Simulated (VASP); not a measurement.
**B16As15 (a cell with a defect): single point with PBE**

B16As15 (a cell with a defect):

```
B As
1.0
    -4.80934    4.80934   -4.80934
     4.80934    4.80934    4.80934
     4.80934   -4.80934   -4.80934
B As
16 15
Direct
  0.00430 0.00543 0.75503
  0.00697 0.25561 0.50573
  0.00432 0.50497 0.25554
  0.01234 0.76228 0.01232
  0.25009 0.00003 0.50014
  0.25005 0.25004 0.25006
  0.25546 0.50488 0.00424
  0.25556 0.75419 0.75501
  0.50012 0.00007 0.25008
  0.50580 0.25571 0.00700
  0.48412 0.49950 0.74954
  0.50568 0.75686 0.50563
  0.75499 0.00544 0.00427
  0.74957 0.23374 0.74953
  0.74953 0.49952 0.48395
  0.75499 0.75421 0.25549
  0.99423 0.99719 0.99426
  0.99650 0.24913 0.74613
  0.99636 0.49599 0.49916
  0.99424 0.74422 0.24723
  0.24733 0.99729 0.74571
  0.24995 0.24648 0.49655
  0.24739 0.49569 0.24735
  0.24728 0.74418 0.99426
  0.49654 0.99991 0.49653
  0.49651 0.24653 0.24991
  0.49912 0.49599 0.99636
  0.49919 0.74636 0.74603
  0.74574 0.99734 0.24735
  0.74613 0.24915 0.99643
  0.74606 0.74637 0.49913
```

```json
{
  "Program": "VASP 6.6.1",
  "Task": "single point",
  "Functional": "PBE",
  "Potentials or basis": "VASP PAW PBE potentials, release 64 (B, As)",
  "Cutoff": "420 eV",
  "k mesh": "1 × 1 × 1",
  "Occupations": "fermi-dirac, width 0.01 eV",
  "Spin": "no spin polarisation"
}
```

The largest force is 0.037 eV/Å.

Forces in eV/Å, atoms in the order of the input:
```
B   -0.010 -0.003  0.013
B   -0.008 -0.003  0.009
B   -0.011 -0.010  0.005
B   -0.010 -0.007  0.008
B   -0.007 -0.005  0.006
B   -0.003 -0.005  0.005
B   -0.008 -0.008  0.001
B   -0.008 -0.002  0.014
B   -0.006 -0.005  0.004
B   -0.007 -0.015  0.010
B   -0.021  0.015 -0.013
B   -0.002 -0.006  0.011
B   -0.002 -0.010  0.012
B    0.020  0.019  0.025
B    0.016 -0.024 -0.017
B   -0.003 -0.008  0.013
As  -0.001  0.004 -0.021
As   0.003  0.007 -0.005
As   0.003  0.013 -0.015
As   0.000  0.016 -0.005
As   0.011  0.000 -0.021
As  -0.003 -0.002  0.006
As   0.015  0.009  0.001
As   0.021  0.002  0.002
As  -0.009 -0.008  0.002
As  -0.009 -0.005  0.002
As   0.009  0.011 -0.013
As   0.009  0.009 -0.008
As   0.000  0.008 -0.013
As   0.010  0.003 -0.010
As   0.012  0.011 -0.008
```

Levels at points of the mesh, in eV from the Fermi level:
```
           k point  band 58  band 59  band 60  band 61  band 62  band 63
(0.00, 0.00, 0.00)    -0.58    -0.21    -0.20     0.20     1.87     1.87
```

It took 2.6 min on 1 thread of Intel Xeon 8259CL, on a shared host, peak memory 0.39 GiB.

Caveat: the k points lie up to 0.92 Å⁻¹ apart; the cell carries a net charge on a neutralising background, which shifts energy and pressure; the cell is charged against a uniform background, so pressure and absolute levels hang on convention.
